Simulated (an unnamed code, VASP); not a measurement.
**One calculation of NaZr, two programs**

```
CELL_PARAMETERS angstrom
3.66290 0.00000 0.00000
0.00000 3.66290 0.00000
0.00000 0.00000 3.66290
ATOMIC_POSITIONS crystal
Na 0.50000 0.50000 0.50000
Zr 0.00000 0.00000 0.00000
```

Alike in both runs: task relaxation of cell and atoms; functional PBE; k mesh 16 × 16 × 16; occupations gaussian, width 0.1 eV; no spin polarisation.

|  | VASP | unnamed code |
| --- | --- | --- |
| version | VASP 6.6.1 | unnamed code |
| potentials or method | VASP PAW PBE potentials, release 64 (Na_pv, Zr_sv) | scalar-relativistic, plane waves, PAW |
| plane-wave cutoff (eV) | 600 | 420 |
| valence electrons in the cell | 19 | 21 |

VASP gave:

- gap on the k mesh at the Fermi level, each at its own relaxed structure (eV): none
- relaxed volume (Å³/atom): 24.42
- relaxed length of the cell vector where the two differ most in proportion (Å): 3.655

Question: Estimate the unnamed code's values.

Answer: gap on the k mesh at the Fermi level, each at its own relaxed structure (eV): none; relaxed volume (Å³/atom): 24.39; relaxed length of the cell vector where the two differ most in proportion (Å): 3.654.

A gap of «none» marks a metal or a gap that the smearing closes. VASP's potentials hold 19 valence electrons a cell and the unnamed code's 21, so a difference there can come from the potentials and not from the codes.

How long it took:

|  | VASP | unnamed code |
| --- | --- | --- |
| wall time | not given | 19 s |
| run on | 1 core | 1 thread |
| processor | Intel Xeon Platinum 8259CL (Skylake/Cascade Lake) | Arm Neoverse V2 |
| launch command | `mpirun -np 1 vasp_std > vasp.out` | `dft run input.yaml --threads 1 --pin off --max-ram 2048MiB --backend cpu --events-out ev --progress --plain --runs-dir out` |

Each time is that of a single run on a shared host, so it is rough. The unnamed code's time covers its whole relaxation, of 3 steps. The unnamed code was a development build. These times show the scale of the cost.
